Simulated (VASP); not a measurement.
# WSeS in VASP: single point with PBEsol+D3(BJ)

Aim: the single point of WSeS with PBEsol+D3(BJ).

Program: VASP 6.6.1. These are calculated values, not measurements. Logs are shortened: lines on timing, memory, paths and dates and some standing lists are left out, and cuts for length are marked.

## (1) The cell of the first run

The cell holds a slab with vacuum, 3 atoms: a = 3.181 Å, b = 3.181 Å, c = 26.000 Å, α = 90.00°, β = 90.00°, γ = 120.00°.

## (2) Single point, PBEsol+D3(BJ)

INCAR

```
SYSTEM = WSeS
PREC = Accurate
ENCUT = 400
EDIFF = 1E-6
ISMEAR = 0
SIGMA = 0.04
LREAL = .FALSE.
LASPH = .TRUE.
NELM = 120
ALGO = Normal
ISIF = 2
LWAVE = .FALSE.
LCHARG = .FALSE.
LDIPOL = .TRUE.
IDIPOL = 3
DIPOL = 0.5 0.5 0.359
GGA = PS
IVDW = 12
NBANDS = 20
GGA_COMPAT = .FALSE.
NELMDL = -8
```

KPOINTS

```
regular mesh
0
G
  12 12 1
  0 0 0
```

POSCAR

```
WSeS
1.0
    3.1813366854      0.0000000000      0.0000000000
   -1.5906683427      2.7551183875      0.0000000000
    0.0000000000      0.0000000000     26.0000000000
S W Se
1 1 1
Direct
    0.6666666667      0.3333333333      0.2973625972
    0.3333333333      0.6666666667      0.3566039181
    0.6666666667      0.3333333333      0.4222702199
```

Potentials or basis: VASP PAW PBE potentials, release 64 (S, W_sv, Se).

On the command line:

```console
$ cat potpaw_PBE.64/S/POTCAR potpaw_PBE.64/W_sv/POTCAR potpaw_PBE.64/Se/POTCAR > POTCAR
$ mpirun -np 1 vasp_std > vasp.out
```

OUTCAR:

```text
SYSTEM = WSeS
   PREC = Accurate
   ENCUT = 400
   EDIFF = 1E-6
   ISMEAR = 0
   LREAL = .FALSE.
   LASPH = .TRUE.
   NELM = 120
   ISIF = 2
   GGA = PS
   IVDW = 12
   NELMDL = -8
 IVDW          = 12

 ion  position               nearest neighbor table
   1  0.667  0.333  0.297-   2 2.40   2 2.40   2 2.40
   2  0.333  0.667  0.357-   1 2.40   1 2.40   1 2.40   3 2.51   3 2.51   3 2.51
   3  0.667  0.333  0.422-   2 2.51   2 2.51   2 2.51

  LATTYP: Found a hexagonal cell.
 ALAT       =     3.1813366854
 C/A-ratio  =     8.1726653200

  Lattice vectors:

 A1 = (   3.1813366854,   0.0000000000,   0.0000000000)
 A2 = (  -1.5906683427,   2.7551183875,   0.0000000000)
 A3 = (   0.0000000000,   0.0000000000,  26.0000000000)

Analysis of symmetry for initial positions (statically):
=====================================================================
 Subroutine PRICEL returns:
 Original cell was already a primitive cell.

 Routine SETGRP: Setting up the symmetry group for a
 hexagonal supercell.

 Subroutine GETGRP returns: Found  6 space group operations
 (whereof  6 operations were pure point group operations)
 out of a pool of 24 trial point group operations.

The static configuration has the point symmetry C_3v.

Analysis of symmetry for dynamics (positions and initial velocities):
=====================================================================
 Subroutine PRICEL returns:
 Original cell was already a primitive cell.

 Routine SETGRP: Setting up the symmetry group for a
 hexagonal supercell.

 Subroutine GETGRP returns: Found  6 space group operations
 (whereof  6 operations were pure point group operations)
 out of a pool of 24 trial point group operations.

The dynamic configuration has the point symmetry C_3v.

 Subroutine INISYM returns: Found  6 space group operations
 (whereof  6 operations are pure point group operations),
 and found     1 'primitive' translations

----------------------------------------------------------------------------------------

                                     Primitive cell

  volume of cell :     227.8889

  direct lattice vectors                    reciprocal lattice vectors
     3.181336685  0.000000000  0.000000000     0.314333282  0.181480405  0.000000000
    -1.590668343  2.755118388  0.000000000     0.000000000  0.362960809  0.000000000
     0.000000000  0.000000000 26.000000000     0.000000000  0.000000000  0.038461538

  length of vectors
     3.181336685  3.181336685 26.000000000     0.362960809  0.362960809  0.038461538

  position of ions in fractional coordinates (direct lattice)
     0.666666667  0.333333333  0.297362597
     0.333333333  0.666666667  0.356603918
     0.666666667  0.333333333  0.422270220

  ion indices of the primitive-cell ions
   primitive index   ion index
                 1           1
                 2           2
                 3           3

----------------------------------------------------------------------------------------

 KPOINTS: regular mesh

Automatic generation of k-mesh.
 Grid dimensions read from file:
 generate k-points for:   12   12    1

 Generating k-lattice:

  Cartesian coordinates                     Fractional coordinates (reciprocal lattice)
     0.026194440  0.015123367  0.000000000     0.083333333  0.000000000  0.000000000
     0.000000000  0.030246734  0.000000000     0.000000000  0.083333333  0.000000000
     0.000000000  0.000000000  0.038461538     0.000000000  0.000000000  1.000000000

  Length of vectors
     0.030246734  0.030246734  0.038461538

  Shift w.r.t. Gamma in fractional coordinates (k-lattice)
     0.000000000  0.000000000  0.000000000

 Subroutine IBZKPT returns following result:
 ===========================================

 Found     19 irreducible k-points:

 Following reciprocal coordinates:
            Coordinates               Weight
  0.000000  0.000000  0.000000      1.000000
  0.083333  0.000000  0.000000      6.000000
  0.166667  0.000000  0.000000      6.000000
  0.250000 -0.000000  0.000000      6.000000
  0.333333 -0.000000  0.000000      6.000000
  0.416667  0.000000  0.000000      6.000000
[... 11 lines left out ...]
  0.333333  0.250000  0.000000     12.000000
  0.333333  0.333333  0.000000      2.000000
   k-points           NKPTS =     19   k-points in BZ     NKDIM =     19   number of bands    NBANDS=     20
   number of dos      NEDOS =    301   number of ions     NIONS =      3
   total plane-waves  NPLWV = 103680
   dimension x,y,z NGX =    24 NGY =   24 NGZ =  180
   dimension x,y,z NGXF=    48 NGYF=   48 NGZF=  360
   ions per type =               1   1   1
   NGX,Y,Z   is equivalent  to a cutoff of  12.54, 12.54, 11.51 a.u.
   NGXF,Y,Z  is equivalent  to a cutoff of  25.08, 25.08, 23.02 a.u.
 SYSTEM =  WSeS
   PREC   = accura    normal or accurate (medium, high low for compatibility)
   ISTART =      0    job   : 0-new  1-cont  2-samecut
   ICHARG =      2    charge: 1-file 2-atom 10-const
   ISPIN  =      1    spin polarized calculation?
   LNONCOLLINEAR =      F non collinear calculations
   LSORBIT =      F    spin-orbit coupling
   LASPH  =      T    aspherical Exc in radial PAW
   ENCUT  =  400.0 eV  29.40 Ry    5.42 a.u.   5.19  5.19 42.40*2*pi/ulx,y,z
   NELM   =    120;   NELMIN=  2; NELMDL= -8     # of ELM steps
   EDIFF  = 0.1E-05   stopping-criterion for ELM
   LREAL  =      F    real-space projection
   EDIFFG = 0.1E-04   stopping-criterion for IOM
   NSW    =      0    number of steps for IOM
   IBRION =     -1    ionic relax: 0-MD 1-quasi-New 2-CG
   NFREE  =      0    steps in history (QN), initial steepest desc. (CG)
   ISIF   =      2    stress and relaxation
   ISYM   =      2    0-nonsym 1-usesym 2-fastsym
   POTIM  = 0.5000    time-step for ionic-motion
   TEBEG  =    0.0;   TEEND  =   0.0 temperature during run
   PSTRESS=    0.0 pullay stress
   NELECT =      26.0000    total number of electrons
   NUPDOWN=      -1.0000    fix difference up-down
   EMIN   =  10.00;   EMAX   =-10.00  energy-range for DOS
   EFERMI =   0.00;   METHOD = LEGACY
   ISMEAR =     0;   SIGMA  =   0.04  broadening in eV -4-tet -1-fermi 0-gaus
   EFERMI_NEDOS =   21; number of points for ismear=-14 and -15
   IALGO  =     38    algorithm
   IMIX   =      4    mixing-type and parameters
     AMIX     =   0.40;   BMIX     =  1.00
     AMIX_MAG =   1.60;   BMIX_MAG =  1.00
  volume/ion in A,a.u.               =      75.96       512.62
  Fermi-wavevector in a.u.,A,eV,Ry     =   0.794008  1.500458  8.577775  0.630449
  Thomas-Fermi vector in A             =   1.900056
   LORBIT       =      0    0 simple, 1 ext, 2 COOP (PROOUT), +10 PAW based schemes
   GGA     = PS    functional components
   LHFCALC =     F    Hartree Fock is set to
   AEXX    =    0.0000 exact exchange contribution
   IVDW    =    12    specifies the selected vdW correction
   LEPSILON=     F    determine dielectric tensor
   LRPA    =     F    only Hartree local field effects (RPA)
 non-spin polarized calculation
 Gauss-broadening in eV      SIGMA  =   0.04
  energy-cutoff  :      400.00
  volume of cell :      227.89
 maximum number of plane-waves:      4165
 NGX is ok and might be reduce to    24
   NGX = 11   NGY = 11   NGZ = 85

 dipolmoment           0.000000      0.000000      0.000016 electrons x Angstroem

 number of electron      25.9999997 magnetization

 dipolmoment           0.000000      0.000000     -0.032900 electrons x Angstroem

 Free energy of the ion-electron system (eV)
  ---------------------------------------------------
  ext. energy  EPLUGINS =         0.00000000
  ---------------------------------------------------
  free energy    TOTEN  =       -24.20437648 eV

  energy without entropy =      -24.20437648  energy(sigma->0) =      -24.20437648

 E-fermi :  -2.1946     XC(G=0):  -3.0933

 val. band max:       -2.5120476623   @ k =   0.3333   0.3333   0.0000
 cond. band min:      -0.7045293740   @ k =   0.1667   0.1667   0.0000
 fundamental gap:      1.8075182883
 Fermi energy:        -2.1945940954

 k-point     1 :       0.0000    0.0000    0.0000
  band No.  band energies     occupation
      1     -76.3692      2.00000
      2     -40.6656      2.00000
      3     -40.4626      2.00000
      4     -40.4626      2.00000
      5     -17.5364      2.00000
      6     -15.9447      2.00000
[... 12 lines left out ...]
     19       2.7699      0.00000
     20       2.9115      0.00000

 k-point     2 :       0.0833    0.0000    0.0000
  band No.  band energies     occupation
      1     -76.3681      2.00000
      2     -40.6613      2.00000
      3     -40.4857      2.00000
      4     -40.4679      2.00000
      5     -17.4184      2.00000
      6     -15.8910      2.00000
[... 12 lines left out ...]
     19       3.0164      0.00000
     20       3.0525      0.00000

 k-point     3 :       0.1667    0.0000    0.0000
  band No.  band energies     occupation
      1     -76.3649      2.00000
      2     -40.6495      2.00000
      3     -40.5485      2.00000
      4     -40.4826      2.00000
      5     -17.0802      2.00000
      6     -15.7379      2.00000
[... 12 lines left out ...]
     19       3.4618      0.00000
     20       3.4690      0.00000

 k-point     4 :       0.2500   -0.0000    0.0000
  band No.  band energies     occupation
      1     -76.3607      2.00000
      2     -40.6340      2.00000
      3     -40.6326      2.00000
      4     -40.5025      2.00000
      5     -16.5706      2.00000
      6     -15.5114      2.00000
[... 314 lines left out ...]
 k-point    18 :       0.3333    0.2500    0.0000
  band No.  band energies     occupation
      1     -76.3506      2.00000
      2     -40.7411      2.00000
      3     -40.6399      2.00000
      4     -40.5950      2.00000
      5     -15.0251      2.00000
      6     -14.8117      2.00000
[... 12 lines left out ...]
     19       5.0818      0.00000
     20       6.3910      0.00000

 k-point    19 :       0.3333    0.3333    0.0000
  band No.  band energies     occupation
      1     -76.3500      2.00000
      2     -40.7143      2.00000
      3     -40.6808      2.00000
      4     -40.5929      2.00000
      5     -14.9276      2.00000
      6     -14.7522      2.00000
[... 12 lines left out ...]
     19       4.4674      0.00000
     20       6.6698      0.00000

------------------------ aborting loop because EDIFF is reached ----------------------------------------

 vacuum level on the upper side and lower side of the slab       (xc-potential included)        -0.343         0.322

 Edisp (eV)   -0.81762

 E8    (eV) :    -0.5613

  FORCE on cell =-STRESS in cart. coord.  units (eV):
  Direction    XX          YY          ZZ          XY          YZ          ZX
  --------------------------------------------------------------------------------------
  -------------------------------------------------------------------------------------
  Total       0.15010     0.15010     0.29650    -0.00000    -0.00000     0.00000
  in kB       1.05526     1.05526     2.08455    -0.00000    -0.00000     0.00000
  external pressure =        1.40 kB  Pullay stress =        0.00 kB

 VOLUME and BASIS-vectors are now :
 -----------------------------------------------------------------------------
  energy-cutoff  :      400.00
  volume of cell :      227.89
      direct lattice vectors                 reciprocal lattice vectors
     3.181336685  0.000000000  0.000000000     0.314333282  0.181480405  0.000000000
    -1.590668343  2.755118388  0.000000000     0.000000000  0.362960809  0.000000000
     0.000000000  0.000000000 26.000000000     0.000000000  0.000000000  0.038461538

 POSITION                                       TOTAL-FORCE (eV/Angst)
 -----------------------------------------------------------------------------------
      1.59067      0.91837      7.73143         0.000000      0.000000     -0.031861
     -0.00000      1.83675      9.27170         0.000000      0.000000     -0.130299
      1.59067      0.91837     10.97903        -0.000000     -0.000000      0.162160
 -----------------------------------------------------------------------------------
    total drift:                                0.000000     -0.000000     -0.000485

  FREE ENERGIE OF THE ION-ELECTRON SYSTEM (eV)
  ---------------------------------------------------
  free  energy   TOTEN  =       -25.0220013443 eV

  energy  without entropy=      -25.0220013443  energy(sigma->0) =      -25.02200134

 vacuum level on the upper side and lower side of the slab         2.556         3.236
```

It took 1.9 min on 1 thread of Intel Xeon (Emerald Rapids), shared host; peak memory 0.34 GiB.

Results:

```
Free energy                : -25.0220 eV
Largest force              : 0.162 eV/Å
Band gap on the k mesh     : 1.81 eV (least direct gap 1.93 eV)
Dispersion energy per atom : -0.273 eV
```

Forces on the atoms (eV/Å):
```
S    0.000  0.000 -0.032
W    0.000  0.000 -0.130
Se   0.000  0.000  0.162
```

Levels at points of the mesh, in eV from the valence-band top:
| k point | band 9 | band 10 | band 11 | band 12 | band 13 | band 14 | band 15 | band 16 | band 17 | band 18 |
| --- | --- | --- | --- | --- | --- | --- | --- | --- | --- | --- |
| (0.00, 0.00, 0.00) | -2.65 | -2.38 | -1.18 | -1.18 | -0.23 | 3.09 | 3.09 | 3.40 | 3.40 | 4.57 |
| (0.50, 0.00, 0.00) | -4.38 | -3.23 | -2.24 | -0.97 | -0.88 | 2.91 | 3.13 | 3.97 | 4.79 | 4.99 |

Caveat: the PAW data sets were made with another functional, which shifts forces and pressure a little; spin-orbit coupling is left out, which moves the levels of the heavy elements.
